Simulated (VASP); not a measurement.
# NbBr3 in VASP: a series of runs

Runs on NbBr3. Level: PBE. Tasks: single point.

Program: VASP 6.6.1. These are calculated values, not measurements. Logs are shortened: lines on timing, memory, paths and dates and some standing lists are left out, and cuts for length are marked.

## 1. The cell of the first run

The structure is tetragonal, space group P4/mmm (No. 123). The conventional cell has a = 5.237 Å, b = 5.237 Å, c = 5.197 Å, α = 90.00°, β = 90.00°, γ = 90.00°. Within 3.4 Å of Nb (site symmetry 4/mmm) lie 6 Br at 2.60 to 2.62 Å. Within 3.4 Å of Br (site symmetry 4/mmm) lie 2 Nb at 2.60 Å. Within 3.5 Å of Br (site symmetry mmm) lie 2 Nb at 2.62 Å.

## 2. Single point, PBE, collinear spin

Input file INCAR:

```
SYSTEM = NbBr3
PREC = Accurate
ENCUT = 500
EDIFF = 1E-6
ISMEAR = 0
SIGMA = 0.05
LREAL = .FALSE.
LASPH = .TRUE.
NELM = 200
ALGO = Normal
ISIF = 2
LWAVE = .FALSE.
LCHARG = .TRUE.
ISPIN = 2
MAGMOM = 1.15 -1.15 0 0 0 0 0 0
LORBIT = 11
LMAXMIX = 4
GGA = PE
LELF = .TRUE.
LVHAR = .TRUE.
NBANDS = 48
GGA_COMPAT = .FALSE.
```

Input file KPOINTS:

```
Automatic mesh
0
G
  6 6 3
  0 0 0
```

Input file POSCAR:

```
NbBr3
1.0
    5.1966798028      0.0000000000      0.0000000000
    0.0000000000      5.2373579769      5.2373579768
    0.0000000000      0.0000000000     10.4747159538
Nb Br
2 6
Direct
    0.0000000000      0.0000000000      0.0000000000
    0.0000000000      0.0000000000      0.5000000000
    0.5000000000      0.0000000000      0.0000000000
    0.0000000000      0.0000000000      0.2499999511
    0.0000000000      0.4999999022      0.7500000489
    0.5000000000      0.0000000000      0.5000000000
    0.0000000000      0.0000000000      0.7500000489
    0.0000000000      0.5000000978      0.2499999511
```

Potentials or basis: VASP PAW PBE potentials, release 64 (Nb_sv, Br).

The run is started by

```console
> cat potpaw_PBE.64/Nb_sv/POTCAR potpaw_PBE.64/Br/POTCAR > POTCAR
> mpirun -np 1 vasp_std > vasp.out
```

OUTCAR:

```text
SYSTEM = NbBr3
   PREC = Accurate
   ENCUT = 500
   EDIFF = 1E-6
   ISMEAR = 0
   LREAL = .FALSE.
   LASPH = .TRUE.
   NELM = 200
   ISIF = 2
   ISPIN = 2
   LORBIT = 11
   GGA = PE

 ion  position               nearest neighbor table
   1  0.000  0.000  0.000-   3 2.60   3 2.60   5 2.62   7 2.62   8 2.62   4 2.62
   2  0.000  0.000  0.500-   6 2.60   6 2.60   8 2.62   7 2.62   5 2.62   4 2.62
   3  0.500  0.000  0.000-   1 2.60   1 2.60
   4  0.000  0.000  0.250-   1 2.62   2 2.62
   5  0.000  0.500  0.750-   1 2.62   2 2.62
   6  0.500  0.000  0.500-   2 2.60   2 2.60
   7  0.000  0.000  0.750-   1 2.62   2 2.62
   8  0.000  0.500  0.250-   1 2.62   2 2.62
[... 7 lines left out ...]
 A1 = (   0.0000000000,   5.2373579769,  -5.2373579770)
 A2 = (   0.0000000000,   5.2373579769,   5.2373579768)
 A3 = (   5.1966798028,   0.0000000000,   0.0000000000)

Analysis of symmetry for initial positions (statically):
=====================================================================
 Subroutine PRICEL returns following result:

  LATTYP: Found a simple tetragonal cell.
 ALAT       =     5.2373579769
 C/A-ratio  =     0.9922330736
[... 12 lines left out ...]
 Subroutine GETGRP returns: Found 16 space group operations
 (whereof 16 operations were pure point group operations)
 out of a pool of 16 trial point group operations.

The static configuration has the point symmetry D_4h.

Analysis of symmetry for dynamics (positions and initial velocities):
=====================================================================
 Subroutine PRICEL returns following result:

  LATTYP: Found a simple tetragonal cell.
 ALAT       =     5.2373579769
 C/A-ratio  =     0.9922330736
[... 12 lines left out ...]
 Subroutine GETGRP returns: Found 16 space group operations
 (whereof 16 operations were pure point group operations)
 out of a pool of 16 trial point group operations.

The dynamic configuration has the point symmetry D_4h.

Analysis of structural, dynamic, and magnetic symmetry:
=====================================================================
 Subroutine PRICEL returns following result:

  LATTYP: Found a simple tetragonal cell.
 ALAT       =     5.2373579769
 C/A-ratio  =     0.9922330736
[... 12 lines left out ...]
 Subroutine GETGRP returns: Found 16 space group operations
 (whereof 16 operations were pure point group operations)
 out of a pool of 16 trial point group operations.

The overall configuration has the point symmetry D_4h.

 Subroutine INISYM returns: Found 16 space group operations
 (whereof 16 operations are pure point group operations),
 and found     2 'primitive' translations

----------------------------------------------------------------------------------------

                                     Primitive cell

  volume of cell :     142.5445

  direct lattice vectors                    reciprocal lattice vectors
     0.000000000  5.237357977 -0.000000000     0.000000000  0.190935965  0.000000000
     0.000000000  0.000000000  5.237357977     0.000000000  0.000000000  0.190935965
     5.196679803  0.000000000  0.000000000     0.192430559  0.000000000  0.000000000

  length of vectors
     5.237357977  5.237357977  5.196679803     0.190935965  0.190935965  0.192430559

  position of ions in fractional coordinates (direct lattice)
     0.000000000  0.000000000  0.000000000
     0.000000000  0.000000000  0.500000000
     0.000000000  0.499999902  0.000000000
     0.499999902  1.000000000  0.000000000

  ion indices of the primitive-cell ions
   primitive index   ion index
                 1           1
                 2           3
                 3           4
                 4           5

----------------------------------------------------------------------------------------

 KPOINTS: Automatic mesh

Automatic generation of k-mesh.
 Grid dimensions read from file:
 generate k-points for:    6    6    3

 Generating k-lattice:

  Cartesian coordinates                     Fractional coordinates (reciprocal lattice)
     0.032071760  0.000000000  0.000000000     0.166666667  0.000000000  0.000000000
[... 41 lines left out ...]
   number of dos      NEDOS =    301   number of ions     NIONS =      8
   total plane-waves  NPLWV = 172800
   dimension x,y,z NGX =    40 NGY =   54 NGZ =   80
   dimension x,y,z NGXF=    80 NGYF=  108 NGZF=  160
   ions per type =               2   6
   NGX,Y,Z   is equivalent  to a cutoff of  12.80, 12.12, 12.70 a.u.
   NGXF,Y,Z  is equivalent  to a cutoff of  25.59, 24.24, 25.39 a.u.
 SYSTEM =  NbBr3
   PREC   = accura    normal or accurate (medium, high low for compatibility)
   ISTART =      0    job   : 0-new  1-cont  2-samecut
   ICHARG =      2    charge: 1-file 2-atom 10-const
   ISPIN  =      2    spin polarized calculation?
   LNONCOLLINEAR =      F non collinear calculations
   LSORBIT =      F    spin-orbit coupling
   LASPH  =      T    aspherical Exc in radial PAW
   ENCUT  =  500.0 eV  36.75 Ry    6.06 a.u.   9.47 13.50 19.10*2*pi/ulx,y,z
   NELM   =    200;   NELMIN=  2; NELMDL= -5     # of ELM steps
   EDIFF  = 0.1E-05   stopping-criterion for ELM
   LREAL  =      F    real-space projection
   EDIFFG = 0.1E-04   stopping-criterion for IOM
   NSW    =      0    number of steps for IOM
   IBRION =     -1    ionic relax: 0-MD 1-quasi-New 2-CG
   NFREE  =      0    steps in history (QN), initial steepest desc. (CG)
   ISIF   =      2    stress and relaxation
   ISYM   =      2    0-nonsym 1-usesym 2-fastsym
   POTIM  = 0.5000    time-step for ionic-motion
   TEBEG  =    0.0;   TEEND  =   0.0 temperature during run
   PSTRESS=    0.0 pullay stress
   NELECT =      68.0000    total number of electrons
   NUPDOWN=      -1.0000    fix difference up-down
   EMIN   =  10.00;   EMAX   =-10.00  energy-range for DOS
   EFERMI =   0.00;   METHOD = LEGACY
   ISMEAR =     0;   SIGMA  =   0.05  broadening in eV -4-tet -1-fermi 0-gaus
   EFERMI_NEDOS =   21; number of points for ismear=-14 and -15
   IALGO  =     38    algorithm
   IMIX   =      4    mixing-type and parameters
     AMIX     =   0.40;   BMIX     =  1.00
     AMIX_MAG =   1.60;   BMIX_MAG =  1.00
  volume/ion in A,a.u.               =      35.64       240.48
  Fermi-wavevector in a.u.,A,eV,Ry     =   1.015276  1.918594 14.024699  1.030786
  Thomas-Fermi vector in A             =   2.148553
   LORBIT       =     11    0 simple, 1 ext, 2 COOP (PROOUT), +10 PAW based schemes
   GGA     = PE    functional components
   LHFCALC =     F    Hartree Fock is set to
   AEXX    =    0.0000 exact exchange contribution
   IVDW    =     0    specifies the selected vdW correction
   LEPSILON=     F    determine dielectric tensor
   LRPA    =     F    only Hartree local field effects (RPA)
 spin polarized calculation
 Gauss-broadening in eV      SIGMA  =   0.05
  energy-cutoff  :      500.00
  volume of cell :      285.09
 maximum number of plane-waves:      7331
 NGX is ok and might be reduce to    40

 number of electron      68.0000008 magnetization       0.0000000

 Free energy of the ion-electron system (eV)
  ---------------------------------------------------
  ext. energy  EPLUGINS =         0.00000000
  ---------------------------------------------------
  free energy    TOTEN  =       -35.08781426 eV

  energy without entropy =      -35.06907328  energy(sigma->0) =      -35.07844377

 E-fermi :   1.7733     XC(G=0):  -7.5451

 val. band max:        1.7679731076   @ k =   0.5000   0.3333   0.0000
 cond. band min:       1.7787657960   @ k =   0.3333   0.5000   0.3333
 fundamental gap:      0.0107926884
 Fermi energy:         1.7733152895

 spin component 1

 k-point     1 :       0.0000    0.0000    0.0000
  band No.  band energies     occupation
      1     -54.8197      1.00000
      2     -54.0146      1.00000
      3     -31.0170      1.00000
      4     -30.9082      1.00000
      5     -30.9082      1.00000
      6     -30.1910      1.00000
[... 1165 lines left out ...]
     45       8.0593      0.00000
     46       8.0777      0.00000
 Fermi energy:         1.7733152895

 spin component 2

 k-point     1 :       0.0000    0.0000    0.0000
  band No.  band energies     occupation
      1     -54.8196      1.00000
      2     -54.0146      1.00000
      3     -31.0170      1.00000
      4     -30.9082      1.00000
      5     -30.9082      1.00000
      6     -30.1911      1.00000
[... 1165 lines left out ...]
     45       8.0593      0.00000
     46       8.0777      0.00000
 [bands above 46 left out]

------------------------ aborting loop because EDIFF is reached ----------------------------------------

  FORCE on cell =-STRESS in cart. coord.  units (eV):
  Direction    XX          YY          ZZ          XY          YZ          ZX
  --------------------------------------------------------------------------------------
  -------------------------------------------------------------------------------------
  Total       -0.1651781     -0.0514242     -0.0514242      0.0000000      0.0000000      0.0000000
  in kB       -0.9282877     -0.2889998     -0.2889998      0.0000000      0.0000000      0.0000000
  external PRESSURE =      -0.5020958 kB  Pullay stress =       0.0000000 kB

 VOLUME and BASIS-vectors are now :
 -----------------------------------------------------------------------------
  energy-cutoff  :      500.00
  volume of cell :      285.09
      direct lattice vectors                 reciprocal lattice vectors
     5.196679803  0.000000000  0.000000000     0.192430559  0.000000000  0.000000000
     0.000000000  5.237357977  5.237357977     0.000000000  0.190935965  0.000000000
     0.000000000  0.000000000 10.474715954     0.000000000 -0.095467983  0.095467983

 POSITION                                       TOTAL-FORCE (eV/Angst)
 -----------------------------------------------------------------------------------
      0.00000      0.00000      0.00000         0.000000      0.000000      0.000000
      0.00000      0.00000      5.23736         0.000000      0.000000      0.000000
      2.59834      0.00000      0.00000         0.000000     -0.000000      0.000000
      0.00000      0.00000      2.61868         0.000000      0.000000      0.000000
      0.00000      2.61868     10.47472         0.000000      0.000000      0.000000
      2.59834      0.00000      5.23736         0.000000      0.000000      0.000000
      0.00000      0.00000      7.85604         0.000000      0.000000      0.000000
      0.00000      2.61868      5.23736         0.000000      0.000000      0.000000
 -----------------------------------------------------------------------------------
    total drift:                               -0.000000      0.000000      0.000000

  FREE ENERGIE OF THE ION-ELECTRON SYSTEM (eV)
  ---------------------------------------------------
  free  energy   TOTEN  =       -35.0878142580 eV

  energy  without entropy=      -35.0690732790  energy(sigma->0) =      -35.07844377

 total charge

# of ion       s       p       d       tot
------------------------------------------
    1        2.117   5.977   2.395  10.489
    2        2.117   5.977   2.395  10.489
    3        1.603   3.266   0.025   4.895
    4        1.602   3.269   0.024   4.895
    5        1.602   3.269   0.024   4.895
    6        1.603   3.266   0.025   4.895
    7        1.602   3.269   0.024   4.895
    8        1.602   3.269   0.024   4.895
--------------------------------------------------
tot         13.848  31.562   4.938  50.347

 magnetization (x)

# of ion       s       p       d       tot
------------------------------------------
    1        0.010   0.009   1.155   1.174
    2       -0.010  -0.009  -1.155  -1.174
    3       -0.003  -0.026   0.010  -0.020
    4        0.000   0.000   0.000   0.000
    5        0.000   0.000   0.000   0.000
    6        0.003   0.026  -0.010   0.020
    7        0.000   0.000   0.000   0.000
    8        0.000   0.000   0.000   0.000
--------------------------------------------------
tot          0.000   0.000   0.000   0.000
```

Run time: 34 min. Hardware: 1 thread of Oxide Virtual Turin-like, shared host; peak memory 0.79 GiB.

What came out:

* Free energy: -35.0878 eV
* Pressure: -0.1 GPa
* Band gap on the k mesh: zero (filled and empty bands overlap)
* Net moment: 0.00 μB per cell
* Site moments: Nb +1.17, -1.17; Br -0.02, +0.00, +0.02 (each value once) μB
* Valence electrons inside the program's atomic spheres: Nb 10.49; Br 4.89

Levels at points of the mesh, in eV from the Fermi level:
Spin up:
```csv
k point,band 30,band 31,band 32,band 33,band 34,band 35,band 36,band 37
"(0.00, 0.00, 0.00)",-2.58,-2.58,-1.91,-1.02,-1.02,-0.93,0.13,0.36
"(0.50, 0.00, 0.00)",-2.04,-2.04,-1.90,-0.90,0.33,0.33,0.36,1.42
"(0.00, 0.50, 0.00)",-2.80,-2.69,-2.69,-1.01,-1.01,0.09,0.16,0.40
"(0.50, 0.50, 0.00)",-3.22,-2.04,-2.04,0.16,0.33,0.33,0.76,0.87
```
Spin down:
| k point | band 31 | band 32 | band 33 | band 34 | band 35 | band 36 |
| --- | --- | --- | --- | --- | --- | --- |
| (0.00, 0.00, 0.00) | -2.58 | -1.91 | -1.02 | -1.02 | -0.93 | 0.13 |
| (0.50, 0.00, 0.00) | -2.04 | -1.90 | -0.90 | 0.33 | 0.33 | 0.36 |
| (0.00, 0.50, 0.00) | -2.69 | -2.69 | -1.01 | -1.01 | 0.09 | 0.16 |
| (0.50, 0.50, 0.00) | -2.04 | -2.04 | 0.16 | 0.33 | 0.33 | 0.76 |

## 3. Single point, PBE, collinear spin

This run uses another cell than the first one, of 36.18 Å³/atom.

Input file INCAR:

```
SYSTEM = NbBr3
ALGO = Normal
EDIFF = 1E-6
ENCUT = 500
GGA = PE
GGA_COMPAT = .FALSE.
ISIF = 2
ISMEAR = 0
ISPIN = 2
LASPH = .TRUE.
LCHARG = .FALSE.
LMAXMIX = 4
LORBIT = 11
LREAL = .FALSE.
LWAVE = .FALSE.
MAGMOM = 2 -2 0 0 0 0 0 0
NBANDS = 48
NELM = 200
PREC = Accurate
SIGMA = 0.05
```

Input file KPOINTS:

```
k-points
0
G
  6 6 3
  0 0 0
```

Input file POSCAR:

```
NbBr3
1.0
    5.2500065915      0.0000000000      0.0000000000
    0.0000000000      5.2500065915      5.2500065915
    0.0000000000      0.0000000000     10.5000131830
Nb Br
2 6
Direct
    0.0000000000      0.0000000000      0.0000000000
    0.0000000000      0.0000000000      0.5000000000
    0.5000000000      0.0000000000      0.0000000000
    0.0000000000      0.0000000000      0.2500000000
    0.0000000000      0.5000000000      0.7500000000
    0.5000000000      0.0000000000      0.5000000000
    0.0000000000      0.0000000000      0.7500000000
    0.0000000000      0.5000000000      0.2500000000
```

Potentials or basis: VASP PAW PBE potentials, release 64 (Nb_sv, Br).

The run is started by

```console
> cat potpaw_PBE.64/Nb_sv/POTCAR potpaw_PBE.64/Br/POTCAR > POTCAR
> mpirun -np 1 vasp_std > vasp.out
```

Run time: 21 min. Hardware: 1 thread of Oxide Virtual Turin-like, shared host; peak memory 0.79 GiB.

The run converged. Its results:

| Quantity | Value |
| --- | --- |
| Free energy | -35.0758 eV |
| Pressure | -0.6 GPa |
| Band gap on the k mesh | zero (filled and empty bands overlap) |
| Net moment | 0.00 μB per cell |
| Site moments | Nb +1.19, -1.19; Br -0.02, +0.00, +0.02 (each value once) μB |
| Valence electrons inside the program's atomic spheres | Nb 10.47; Br 4.89 |

Stress tensor (GPa, compression positive):
```
-1.04  0.00  0.00
 0.00 -0.43  0.00
 0.00  0.00 -0.43
```

Levels at points of the mesh, in eV from the Fermi level:
Spin up:
| k point | band 31 | band 32 | band 33 | band 34 | band 35 | band 36 |
| --- | --- | --- | --- | --- | --- | --- |
| (0.00, 0.00, 0.00) | -2.55 | -1.89 | -0.96 | -0.96 | -0.90 | 0.13 |
| (0.50, 0.00, 0.00) | -1.99 | -1.88 | -0.88 | 0.30 | 0.30 | 0.36 |
| (0.00, 0.50, 0.00) | -2.65 | -2.64 | -0.95 | -0.95 | 0.09 | 0.17 |
| (0.50, 0.50, 0.00) | -2.00 | -2.00 | 0.17 | 0.30 | 0.30 | 0.75 |
Spin down:
```tsv
k point	band 29	band 30	band 31	band 32	band 33	band 34	band 35	band 36	band 37	band 38
(0.00, 0.00, 0.00)	-2.59	-2.55	-2.55	-1.89	-0.96	-0.96	-0.90	0.13	0.36	0.81
(0.50, 0.00, 0.00)	-2.58	-1.99	-1.99	-1.88	-0.88	0.30	0.30	0.36	1.42	1.46
(0.00, 0.50, 0.00)	-2.72	-2.72	-2.65	-2.64	-0.95	-0.95	0.09	0.17	0.41	0.81
(0.50, 0.50, 0.00)	-3.18	-3.18	-2.00	-2.00	0.17	0.30	0.30	0.75	0.87	1.33
```
